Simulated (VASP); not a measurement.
# Si12CO in VASP: a series of runs

Si12CO is run at these levels: PBE; tasks: single point.

Everything below comes from runs of VASP 6.6.1. Logs are shortened: lines on timing, memory, paths and dates and some standing lists are left out, and cuts for length are marked.

## (1) The cell of the first run

The cell holds a slab with vacuum, 14 atoms: a = 7.735 Å, b = 5.470 Å, c = 21.724 Å, α = 90.00°, β = 90.00°, γ = 90.00°.

## (2) Single point, PBE

File INCAR:

```
ALGO = Normal ; DIPOL = 0.5 0.5 0.296
EDIFF = 1E-6 ; ENCUT = 520
GGA = PE ; GGA_COMPAT = F
IDIPOL = 3 ; ISIF = 2
ISMEAR = 0 ; LASPH = T
LCHARG = F ; LDIPOL = T
LREAL = F ; LWAVE = F
NBANDS = 42 ; NELM = 120
NELMDL = -8 ; PREC = Accurate
SIGMA = 0.05
```

File KPOINTS:

```
k-points
0
Gamma
  4 5 1
```

File POSCAR:

```
Si12CO
1.0
    7.7350711403      0.0000000000      0.0000000000
    0.0000000000      5.4695212563      0.0000000000
    0.0000000000      0.0000000000     21.7238421161
Si C O
12 1 1
Direct
    0.2500000000      0.0000000000      0.1841294914
    0.7500000000      0.0000000000      0.1841294914
    0.0000000000      0.2500000000      0.1841294914
    0.5000000000      0.2500000000      0.1841294914
    0.0000000000      0.5024402206      0.2710384099
    0.5000000000      0.5024402206      0.2710384099
    0.2500000000      0.7475597794      0.2710384099
    0.7500000000      0.7475597794      0.2710384099
    0.2500000000      0.0098635024      0.3555467801
    0.7500000000      0.0098635024      0.3555467801
    0.0000000000      0.2401364976      0.3555467801
    0.5000000000      0.2401364976      0.3555467801
    0.0000000000      0.0098635024      0.4222937207
   -0.0162410622      0.0597185912      0.4738717958
```

Potentials or basis: VASP PAW PBE potentials, release 64 (Si, C, O).

Launch:

```sh
$ cat potpaw_PBE.64/Si/POTCAR potpaw_PBE.64/C/POTCAR potpaw_PBE.64/O/POTCAR > POTCAR
$ mpirun -np 1 vasp_std > vasp.out
```

OUTCAR:

```text
EDIFF = 1E-6
   ENCUT = 520
   GGA = PE
   ISIF = 2
   ISMEAR = 0
   LASPH = T
   LREAL = F
   NELM = 120
   NELMDL = -8
   PREC = Accurate

 ion  position               nearest neighbor table
   1  0.250  0.000  0.184-   7 2.34   4 2.37   3 2.37
   2  0.750  0.000  0.184-   8 2.34   4 2.37   3 2.37
   3  0.000  0.250  0.184-   5 2.34   2 2.37   1 2.37
   4  0.500  0.250  0.184-   6 2.34   2 2.37   1 2.37
   5  0.000  0.502  0.271-  11 2.33   3 2.34   8 2.35   7 2.35
   6  0.500  0.502  0.271-  12 2.33   4 2.34   8 2.35   7 2.35
   7  0.250  0.748  0.271-   9 2.33   1 2.34   6 2.35   5 2.35
   8  0.750  0.748  0.271-  10 2.33   2 2.34   6 2.35   5 2.35
   9  0.250  0.010  0.356-  11 2.31  12 2.31   7 2.33  13 2.42
  10  0.750  0.010  0.356-  11 2.31  12 2.31   8 2.33  13 2.42
  11  0.000  0.240  0.356-  13 1.92  10 2.31   9 2.31   5 2.33
  12  0.500  0.240  0.356-   9 2.31  10 2.31   6 2.33
  13  0.000  0.010  0.422-  14 1.16  11 1.92   9 2.42  10 2.42
  14  0.984  0.060  0.474-  13 1.16

  LATTYP: Found a simple orthorhombic cell.
 ALAT       =     5.4695212563
 B/A-ratio  =     1.4142135624
 C/A-ratio  =     3.9717995594

  Lattice vectors:

 A1 = (   0.0000000000,  -5.4695212563,   0.0000000000)
 A2 = (   7.7350711403,   0.0000000000,   0.0000000000)
 A3 = (   0.0000000000,   0.0000000000,  21.7238421161)

Analysis of symmetry for initial positions (statically):
=====================================================================
 Subroutine PRICEL returns:
 Original cell was already a primitive cell.

 Routine SETGRP: Setting up the symmetry group for a
 simple orthorhombic supercell.

 Subroutine GETGRP returns: Found  1 space group operations
 (whereof  1 operations were pure point group operations)
 out of a pool of  8 trial point group operations.

The static configuration has the point symmetry C_1 .

Analysis of symmetry for dynamics (positions and initial velocities):
=====================================================================
 Subroutine PRICEL returns:
 Original cell was already a primitive cell.

 Routine SETGRP: Setting up the symmetry group for a
 simple orthorhombic supercell.

 Subroutine GETGRP returns: Found  1 space group operations
 (whereof  1 operations were pure point group operations)
 out of a pool of  8 trial point group operations.

The dynamic configuration has the point symmetry C_1 .

 Subroutine INISYM returns: Found  1 space group operations
 (whereof  1 operations are pure point group operations),
 and found     1 'primitive' translations

----------------------------------------------------------------------------------------

                                     Primitive cell

  volume of cell :     919.0735

  direct lattice vectors                    reciprocal lattice vectors
     7.735071140  0.000000000  0.000000000     0.129281293  0.000000000  0.000000000
     0.000000000  5.469521256  0.000000000     0.000000000  0.182831358  0.000000000
     0.000000000  0.000000000 21.723842116     0.000000000  0.000000000  0.046032373

  length of vectors
     7.735071140  5.469521256 21.723842116     0.129281293  0.182831358  0.046032373

  position of ions in fractional coordinates (direct lattice)
     0.250000000  0.000000000  0.184129491
     0.750000000  0.000000000  0.184129491
     0.000000000  0.250000000  0.184129491
     0.500000000  0.250000000  0.184129491
     0.000000000  0.502440221  0.271038410
     0.500000000  0.502440221  0.271038410
     0.250000000  0.747559779  0.271038410
     0.750000000  0.747559779  0.271038410
     0.250000000  0.009863502  0.355546780
     0.750000000  0.009863502  0.355546780
     0.000000000  0.240136498  0.355546780
     0.500000000  0.240136498  0.355546780
     0.000000000  0.009863502  0.422293721
     0.983758938  0.059718591  0.473871796

  ion indices of the primitive-cell ions
   primitive index   ion index
                 1           1
                 2           2
                 3           3
[... 26 lines left out ...]

  Length of vectors
     0.032320323  0.036566272  0.046032373

  Shift w.r.t. Gamma in fractional coordinates (k-lattice)
     0.000000000  0.000000000  0.000000000

 Subroutine IBZKPT returns following result:
 ===========================================

 Found     11 irreducible k-points:

 Following reciprocal coordinates:
            Coordinates               Weight
  0.000000  0.000000  0.000000      1.000000
  0.250000  0.000000  0.000000      2.000000
  0.500000  0.000000  0.000000      1.000000
  0.000000  0.200000  0.000000      2.000000
  0.250000  0.200000  0.000000      2.000000
 -0.250000  0.200000  0.000000      2.000000
  0.500000  0.200000  0.000000      2.000000
  0.000000  0.400000  0.000000      2.000000
  0.250000  0.400000  0.000000      2.000000
 -0.250000  0.400000  0.000000      2.000000
  0.500000  0.400000  0.000000      2.000000
   k-points           NKPTS =     11   k-points in BZ     NKDIM =     11   number of bands    NBANDS=     42
   number of dos      NEDOS =    301   number of ions     NIONS =     14
   total plane-waves  NPLWV = 408240
   dimension x,y,z NGX =    60 NGY =   42 NGZ =  162
   dimension x,y,z NGXF=   120 NGYF=   84 NGZF=  324
   ions per type =              12   1   1
   NGX,Y,Z   is equivalent  to a cutoff of  12.90, 12.77, 12.40 a.u.
   NGXF,Y,Z  is equivalent  to a cutoff of  25.79, 25.53, 24.79 a.u.
 SYSTEM =  unknown system
   PREC   = accura    normal or accurate (medium, high low for compatibility)
   ISTART =      0    job   : 0-new  1-cont  2-samecut
   ICHARG =      2    charge: 1-file 2-atom 10-const
   ISPIN  =      1    spin polarized calculation?
   LNONCOLLINEAR =      F non collinear calculations
   LSORBIT =      F    spin-orbit coupling
   LASPH  =      T    aspherical Exc in radial PAW
   ENCUT  =  520.0 eV  38.22 Ry    6.18 a.u.  14.38 10.17 40.39*2*pi/ulx,y,z
   NELM   =    120;   NELMIN=  2; NELMDL= -8     # of ELM steps
   EDIFF  = 0.1E-05   stopping-criterion for ELM
   LREAL  =      F    real-space projection
   EDIFFG = 0.1E-04   stopping-criterion for IOM
   NSW    =      0    number of steps for IOM
   IBRION =     -1    ionic relax: 0-MD 1-quasi-New 2-CG
   NFREE  =      0    steps in history (QN), initial steepest desc. (CG)
   ISIF   =      2    stress and relaxation
   ISYM   =      2    0-nonsym 1-usesym 2-fastsym
   POTIM  = 0.5000    time-step for ionic-motion
   TEBEG  =    0.0;   TEEND  =   0.0 temperature during run
   PSTRESS=    0.0 pullay stress
   NELECT =      58.0000    total number of electrons
   NUPDOWN=      -1.0000    fix difference up-down
   EMIN   =  10.00;   EMAX   =-10.00  energy-range for DOS
   EFERMI =   0.00;   METHOD = LEGACY
   ISMEAR =     0;   SIGMA  =   0.05  broadening in eV -4-tet -1-fermi 0-gaus
   EFERMI_NEDOS =   21; number of points for ismear=-14 and -15
   IALGO  =     38    algorithm
   IMIX   =      4    mixing-type and parameters
     AMIX     =   0.40;   BMIX     =  1.00
     AMIX_MAG =   1.60;   BMIX_MAG =  1.00
  volume/ion in A,a.u.               =      65.65       443.02
  Fermi-wavevector in a.u.,A,eV,Ry     =   0.651780  1.231685  5.779981  0.424817
  Thomas-Fermi vector in A             =   1.721489
   LORBIT       =      0    0 simple, 1 ext, 2 COOP (PROOUT), +10 PAW based schemes
   GGA     = PE    functional components
   LHFCALC =     F    Hartree Fock is set to
   AEXX    =    0.0000 exact exchange contribution
   IVDW    =     0    specifies the selected vdW correction
   LEPSILON=     F    determine dielectric tensor
   LRPA    =     F    only Hartree local field effects (RPA)
 non-spin polarized calculation
 Gauss-broadening in eV      SIGMA  =   0.05
  energy-cutoff  :      520.00
  volume of cell :      919.07
 maximum number of plane-waves:     24773
 NGX is ok and might be reduce to    60

 dipolmoment           0.000000      0.000000     -0.356734 electrons x Angstroem

 number of electron      58.0000003 magnetization

 dipolmoment           0.000000      0.000000      0.135046 electrons x Angstroem

 Free energy of the ion-electron system (eV)
  ---------------------------------------------------
  ext. energy  EPLUGINS =         0.00000000
  ---------------------------------------------------
  free energy    TOTEN  =       -70.74135925 eV

  energy without entropy =      -70.72905849  energy(sigma->0) =      -70.73520887

 E-fermi :  -2.0142     XC(G=0):  -3.4474

 val. band max:       -2.0161634248   @ k =   0.2500   0.0000   0.0000
 cond. band min:      -2.0127614982   @ k =   0.2500   0.4000   0.0000
 fundamental gap:      0.0034019266
 Fermi energy:        -2.0141610800

 k-point     1 :       0.0000    0.0000    0.0000
  band No.  band energies     occupation
      1     -25.5463      2.00000
      2     -13.8405      2.00000
      3     -12.7817      2.00000
      4     -11.3416      2.00000
      5     -11.3348      2.00000
      6     -10.8040      2.00000
[... 473 lines left out ...]
     40       1.8316      0.00000
     41       1.8802      0.00000
 [bands above 41 left out]

------------------------ aborting loop because EDIFF is reached ----------------------------------------

 vacuum level on the upper side and lower side of the slab       (xc-potential included)         0.175        -0.384

  FORCE on cell =-STRESS in cart. coord.  units (eV):
  Direction    XX          YY          ZZ          XY          YZ          ZX
  --------------------------------------------------------------------------------------
  -------------------------------------------------------------------------------------
  Total       -1.9136943      3.0052789      7.1533997      0.1080881     -0.7103670     -0.1523287
  in kB       -3.3360525      5.2389602     12.4701825      0.1884248     -1.2383491     -0.2655474
  external PRESSURE =       4.7910301 kB  Pullay stress =       0.0000000 kB

 VOLUME and BASIS-vectors are now :
 -----------------------------------------------------------------------------
  energy-cutoff  :      520.00
  volume of cell :      919.07
      direct lattice vectors                 reciprocal lattice vectors
     7.735071140  0.000000000  0.000000000     0.129281293  0.000000000  0.000000000
     0.000000000  5.469521256  0.000000000     0.000000000  0.182831358  0.000000000
     0.000000000  0.000000000 21.723842116     0.000000000  0.000000000  0.046032373

 POSITION                                       TOTAL-FORCE (eV/Angst)
 -----------------------------------------------------------------------------------
      1.93377      0.00000      4.00000         0.134539      0.640666      0.046395
      5.80130      0.00000      4.00000        -0.134200      0.669539      0.038795
      0.00000      1.36738      4.00000         0.000090     -0.849298      0.416892
      3.86754      1.36738      4.00000         0.008710     -0.692932     -0.050097
      0.00000      2.74811      5.88800        -0.024000      0.615394     -0.142610
      3.86754      2.74811      5.88800         0.007967     -0.026225     -0.017942
      1.93377      4.08879      5.88800        -0.086888     -0.199456     -0.294006
      5.80130      4.08879      5.88800         0.089610     -0.180467     -0.259970
      1.93377      0.05395      7.72384        -0.249177     -0.075896     -0.185016
      5.80130      0.05395      7.72384         0.179122     -0.179758     -0.338065
      0.00000      1.31343      7.72384         0.112473      0.774054     -2.310823
      3.86754      1.31343      7.72384         0.023656      0.106946      0.403795
      0.00000      0.05395      9.17384        -0.013530     -0.322458     -0.599408
      7.60945      0.32663     10.29432        -0.048372     -0.280110      3.292061
 -----------------------------------------------------------------------------------
    total drift:                               -0.000036     -0.000036      0.000016

  FREE ENERGIE OF THE ION-ELECTRON SYSTEM (eV)
  ---------------------------------------------------
  free  energy   TOTEN  =       -70.7413592482 eV

  energy  without entropy=      -70.7290584885  energy(sigma->0) =      -70.73520887

 vacuum level on the upper side and lower side of the slab         3.220         2.645
```

Run time: 20 min. Hardware: 1 thread of Oxide Virtual Turin-like, shared host; peak memory 0.95 GiB.

What came out:

```yaml
Free_energy: -70.7414 eV
Largest_force: 3.304 eV/Å
Band_gap_on_the_k_mesh: zero (bands 29 and 30 overlap by 0.19 eV)
```

Forces in eV/Å, atoms in the order of the input:
```
Si   0.135  0.641  0.046
Si  -0.134  0.670  0.039
Si   0.000 -0.849  0.417
Si   0.009 -0.693 -0.050
Si  -0.024  0.615 -0.143
Si   0.008 -0.026 -0.018
Si  -0.087 -0.199 -0.294
Si   0.090 -0.180 -0.260
Si  -0.249 -0.076 -0.185
Si   0.179 -0.180 -0.338
Si   0.112  0.774 -2.311
Si   0.024  0.107  0.404
C   -0.014 -0.322 -0.599
O   -0.048 -0.280  3.292
```

Levels at points of the mesh, in eV from the Fermi level:
```csv
k point,band 25,band 26,band 27,band 28,band 29,band 30,band 31,band 32,band 33,band 34
"(0.00, 0.00, 0.00)",-0.97,-0.96,-0.64,-0.39,-0.11,0.12,0.27,0.36,1.21,1.67
"(0.50, 0.00, 0.00)",-1.15,-0.77,-0.75,-0.37,-0.32,-0.16,0.70,0.93,1.15,2.07
```

## (3) Single point, PBE

File INCAR:

```
PREC = Accurate
ENCUT = 520
EDIFF = 1E-6
ISMEAR = 0
SIGMA = 0.05
LREAL = False
LASPH = True
NELM = 120
ALGO = Normal
ISIF = 2
LWAVE = False
LCHARG = False
LDIPOL = True
IDIPOL = 3
DIPOL = 0.5 0.5 0.296
GGA = PE
NBANDS = 42
GGA_COMPAT = False
NELMDL = -8
```

File KPOINTS:

```
regular mesh
0
Gamma
  4 5 1
```

Edit POSCAR of step 2 so:

```diff
@@ -21,2 +21,2 @@
     0.0000000000      0.0098635024      0.4222937207
-   -0.0162410622      0.0597185912      0.4738717958
+   -0.0224093511     -0.0349551997      0.4738717958
```

Potentials or basis: VASP PAW PBE potentials, release 64 (Si, C, O).

Launch:

```sh
$ cat potpaw_PBE.64/Si/POTCAR potpaw_PBE.64/C/POTCAR potpaw_PBE.64/O/POTCAR > POTCAR
$ mpirun -np 1 vasp_std > vasp.out
```

OUTCAR:

```text
PREC = Accurate
   ENCUT = 520
   EDIFF = 1E-6
   ISMEAR = 0
   LREAL = False
   LASPH = True
   NELM = 120
   ISIF = 2
   GGA = PE
   NELMDL = -8

 ion  position               nearest neighbor table
   1  0.250  0.000  0.184-   7 2.34   4 2.37   3 2.37
   2  0.750  0.000  0.184-   8 2.34   4 2.37   3 2.37
   3  0.000  0.250  0.184-   5 2.34   2 2.37   1 2.37
   4  0.500  0.250  0.184-   6 2.34   2 2.37   1 2.37
   5  0.000  0.502  0.271-  11 2.33   3 2.34   8 2.35   7 2.35
   6  0.500  0.502  0.271-  12 2.33   4 2.34   8 2.35   7 2.35
   7  0.250  0.748  0.271-   9 2.33   1 2.34   6 2.35   5 2.35
   8  0.750  0.748  0.271-  10 2.33   2 2.34   6 2.35   5 2.35
[... 717 lines left out ...]
     0.000000000  5.469521256  0.000000000     0.000000000  0.182831358  0.000000000
     0.000000000  0.000000000 21.723842116     0.000000000  0.000000000  0.046032373

 POSITION                                       TOTAL-FORCE (eV/Angst)
 -----------------------------------------------------------------------------------
      1.93377      0.00000      4.00000         0.122197      0.725190      0.143126
      5.80130      0.00000      4.00000        -0.117314      0.729803      0.131085
      0.00000      1.36738      4.00000        -0.004811     -0.768077      0.371783
      3.86754      1.36738      4.00000         0.003060     -0.680130     -0.116560
      0.00000      2.74811      5.88800        -0.063915      0.683628     -0.602635
      3.86754      2.74811      5.88800        -0.000790     -0.023477     -0.057993
      1.93377      4.08879      5.88800         0.019291     -0.182200     -0.185613
      5.80130      4.08879      5.88800         0.010292     -0.163801     -0.140359
      1.93377      0.05395      7.72384        -0.196492     -0.148487     -0.344745
      5.80130      0.05395      7.72384        -0.000264     -0.227760     -0.603114
      0.00000      1.31343      7.72384         0.167649     -0.169451     -0.651218
      3.86754      1.31343      7.72384         0.027912      0.100464      0.398021
      0.00000      0.05395      9.17384         0.054472      1.112984     -0.743869
      7.56173      5.27833     10.29432        -0.021288     -0.988685      2.402090
 -----------------------------------------------------------------------------------
    total drift:                               -0.000154     -0.000020      0.000011

  FREE ENERGIE OF THE ION-ELECTRON SYSTEM (eV)
  ---------------------------------------------------
  free  energy   TOTEN  =       -71.1280106801 eV

  energy  without entropy=      -71.1198712567  energy(sigma->0) =      -71.12394097

 vacuum level on the upper side and lower side of the slab         3.226         2.648
```

stdout:

```text
POSCAR found type information on POSCAR SiC O
 POSCAR found :  3 types and      14 ions
 scaLAPACK will be used
 LDA part: xc-table for (Slater+PW92), standard interpolation
 POSCAR, INCAR and KPOINTS ok, starting setup
 FFT: planning ... GRIDC
 FFT: planning ... GRID_SOFT
 FFT: planning ... GRID
 WAVECAR not read
 entering main loop
```

Run time: 21 min. Hardware: 1 thread of Oxide Virtual Turin-like, shared host; peak memory 0.94 GiB.

Results:

```yaml
Free_energy: -71.1280 eV
Largest_force: 2.598 eV/Å
Band_gap_on_the_k_mesh: zero (bands 29 and 30 overlap by 0.22 eV)
```

Forces in eV/Å, atoms in the order of the input:
```
Si   0.122  0.725  0.143
Si  -0.117  0.730  0.131
Si  -0.005 -0.768  0.372
Si   0.003 -0.680 -0.117
Si  -0.064  0.684 -0.603
Si  -0.001 -0.023 -0.058
Si   0.019 -0.182 -0.186
Si   0.010 -0.164 -0.140
Si  -0.196 -0.148 -0.345
Si   0.000 -0.228 -0.603
Si   0.168 -0.169 -0.651
Si   0.028  0.100  0.398
C    0.054  1.113 -0.744
O   -0.021 -0.989  2.402
```

The gap in the log of VASP goes by the Fermi energy; the results here count the filled bands.